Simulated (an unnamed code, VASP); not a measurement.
**CdS: VASP beside the unnamed code**

```
Cd S
1.0
     0.00000    2.91000    2.91000
     2.91000    0.00000    2.91000
     2.91000    2.91000    0.00000
Cd S
1 1
Direct
  0.00000 0.00000 0.00000
  0.69533 0.75000 0.75000
```

Change from the starting cell: all S atoms moved +0.225 Å, as atom 2 towards its neighbour atom 2 (S) at 4.115 Å.

Alike in both runs: task single point; functional r2SCAN; k mesh 8 × 8 × 8; occupations gaussian, width 0.05 eV; no spin polarisation.

```csv
,VASP,unnamed code
version,VASP 6.6.1,unnamed code
potentials or method,"VASP PAW PBE potentials, release 64 (Cd, S)","scalar-relativistic, plane waves, PAW"
plane-wave cutoff (eV),520,500
valence electrons in the cell,18,26
```

```tsv
	VASP	unnamed code	unnamed code less VASP
gap on the k mesh at the Fermi level (eV)	1.61	1.61	0.000
least direct gap on the mesh (eV)	1.61	1.61	0.000
pressure (GPa)	3.6	3.2	-0.38
traceless stress, the component that is largest in VASP (GPa)	-4.22	-4.10	+0.124
rms of the force components (eV/Å)	0.827	0.810	-0.0172
```

VASP's potentials were made for PBE, not for r2SCAN. Atom by atom the forces differ by 0.017 eV/Å (rms over components). VASP's potentials hold 18 valence electrons a cell and the unnamed code's 26, so a difference there can come from the potentials and not from the codes.

How long it took:

|  | VASP | unnamed code |
| --- | --- | --- |
| wall time | not given | 28 s |
| run on | 1 core | 1 thread |
| processor | AMD EPYC 9R45 (Zen 5) | Arm Neoverse V1 |
| launch command | `mpirun -np 1 vasp_std > vasp.out` | `dft run input.yaml --threads 1 --pin off --max-ram 2560MiB --backend cpu --events-out ev --progress --plain --runs-dir out` |

Each time is that of a single run on a shared host, so it is rough. A run may also have computed things that aren't shown. The unnamed code was a development build.
